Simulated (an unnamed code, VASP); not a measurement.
Two plane-wave programs on GaN

```
Ga N
1.0
    -3.15158    0.00000    0.00000
     0.00000    0.00000   -5.13825
     0.00000   -5.45869    0.00000
Ga N
4 4
Direct
  0.50000 0.00212 0.16667
  0.00000 0.00212 0.66667
  0.00000 0.50212 0.33333
  0.50000 0.50212 0.83333
  0.50000 0.61721 0.16666
  0.00000 0.61721 0.66666
  0.00000 0.11721 0.33334
  0.50000 0.11721 0.83334
```

Change from the starting cell: mode 11 frozen in at +0.000 Å and mode 13 at +0.036 Å (largest displacements).

Alike in both runs: task single point; functional LDA; k mesh 8 × 6 × 6; occupations gaussian, width 0.05 eV; no spin polarisation.

```csv
,VASP,unnamed code
version,VASP 6.6.1,unnamed code
potentials or method,"VASP PAW LDA potentials, release 64 (Ga_d, N), cutoff 520 eV","scalar-relativistic, plane waves, PAW"
valence electrons in the cell,72,72
```

The unnamed code gave:

| Property | Result |
| --- | --- |
| gap on the k mesh at the Fermi level (eV) | 2.11 |
| least direct gap on the mesh (eV) | 2.11 |
| pressure (GPa) | 0.3 |
| traceless stress, the component that is largest in VASP (GPa) | -3.10 |
| rms of the force components (eV/Å) | 0.278 |

Task: Estimate VASP's values.

Result: gap on the k mesh at the Fermi level (eV): 2.12; least direct gap on the mesh (eV): 2.12; pressure (GPa): 1.5; traceless stress, the component that is largest in VASP (GPa): -3.26; rms of the force components (eV/Å): 0.284.

LDA's correlation is that of Perdew and Zunger in VASP and of Perdew and Wang (1992) in the unnamed code. Atom by atom the forces differ by 0.006 eV/Å (rms over components).

Time and hardware:

- unnamed code: 13 s of wall time on 4 threads of an Arm Neoverse V1, started by `dft run input.yaml --threads 4 --pin off --max-ram 8192MiB --backend cpu --events-out ev --progress --plain --runs-dir out`.

Each time is that of a single run on a shared host, so it is rough. A run may also have computed things that aren't shown. The unnamed code was a development build.
